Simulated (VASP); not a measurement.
**Al: single point with LDA**

The system is Al.

```
CELL_PARAMETERS angstrom
0.00000 2.02481 2.02481
2.02481 0.00000 2.02481
2.02481 2.02481 0.00000
ATOMIC_POSITIONS crystal
Al 0.00000 0.00000 0.00000
```

| Quantity | Value |
| --- | --- |
| Program | VASP 6.6.1 |
| Task | single point |
| Functional | LDA |
| Potentials or basis | VASP PAW LDA potentials, release 64 (Al) |
| Cutoff | 500 eV |
| k mesh | 15 × 15 × 15 |
| Occupations | fermi-dirac, width 0.05 eV |
| Spin | no spin polarisation |
| Dipole correction | no |
| Further INCAR settings | ALGO = Normal; EDIFF = 1e-06; NBANDS = 8 |

* Pressure: -3.7 GPa
* Band gap on the k mesh: zero (an odd number of electrons rules out a gap without spin polarisation)

Levels at points of the mesh, in eV from the Fermi level:
```csv
k point,band 1,band 2,band 3,band 4,band 5,band 6
"(0.00, 0.00, 0.00)",-11.19,12.40,12.40,12.40,13.68,13.68
```

Run time: 10 s on 1 thread of Intel Xeon 8481C, on a shared host, peak memory 0.13 GiB.

Caveat: the cell stands under tension.
